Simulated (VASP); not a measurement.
Input of a VASP 6.6.1 run:

Contents of POSCAR:

```
MgIF
1.0
    3.7136411661      0.0000000000      0.0000000000
   -1.8568205830      3.2161075904      0.0000000000
    0.0000000000      0.0000000000     29.2555049944
Mg F I
1 1 1
Direct
    0.0000000000      0.0000000000      0.3194890885
    0.3333333333      0.6666666667      0.3460913334
    0.6666666667      0.3333333333      0.2573228063
```

The input INCAR.step1:

```
SYSTEM = MgIF
PREC = Accurate
ENCUT = 520
ISMEAR = -1
SIGMA = 0.02
LREAL = .FALSE.
LASPH = .TRUE.
NELM = 60
LDIPOL = .TRUE.
IDIPOL = 3
DIPOL = 0.5 0.5 0.308
NBANDS = 15
GGA = PE
ALGO = Normal
EDIFF = 1E-4
LWAVE = .TRUE.
LCHARG = .FALSE.
```

INCAR.step2

```
SYSTEM = MgIF
PREC = Accurate
ENCUT = 520
EDIFF = 1E-6
ISMEAR = -1
SIGMA = 0.02
LREAL = .FALSE.
LASPH = .TRUE.
NELM = 60
ALGO = Normal
ISIF = 2
LWAVE = .FALSE.
LCHARG = .TRUE.
LDIPOL = .TRUE.
IDIPOL = 3
DIPOL = 0.5 0.5 0.308
METAGGA = R2SCAN
LMIXTAU = .TRUE.
LELF = .TRUE.
LVHAR = .TRUE.
LVACPOTAV = .TRUE.
NBANDS = 15
ISTART = 1
```

Contents of KPOINTS:

```
regular mesh
0
G
  12 12 1
  0 0 0
```

Potentials or basis: VASP PAW PBE potentials, release 64 (Mg, F, I).

Launch:

```console
$ cat potpaw_PBE.64/Mg/POTCAR potpaw_PBE.64/F/POTCAR potpaw_PBE.64/I/POTCAR > POTCAR
$ cp INCAR.step1 INCAR
$ mpirun -np 1 vasp_std > vasp.out
$ cp INCAR.step2 INCAR
$ mpirun -np 1 vasp_std > vasp.out
```

Question: Predict the band gap on the k mesh.

Answer: 1.97 eV.

Question: Estimate the ionisation potential of the upper face.

Answer: 3.96 eV.

Question: Predict the largest force.

Answer: 0.029 eV/Å.

Forces on the atoms (eV/Å):
```
Mg   0.000  0.000 -0.013
F    0.000  0.000 -0.015
I    0.000  0.000  0.029
```

Caveat: the PAW data sets were made with another functional, which shifts forces and pressure a little; spin-orbit coupling is left out, which moves the levels of the heavy elements.

Run time: the r2SCAN single point behind this (3 atoms in its input) took 5.2 min on one MPI rank of AMD EPYC 9R45 (Zen 5). The host was shared with other jobs.
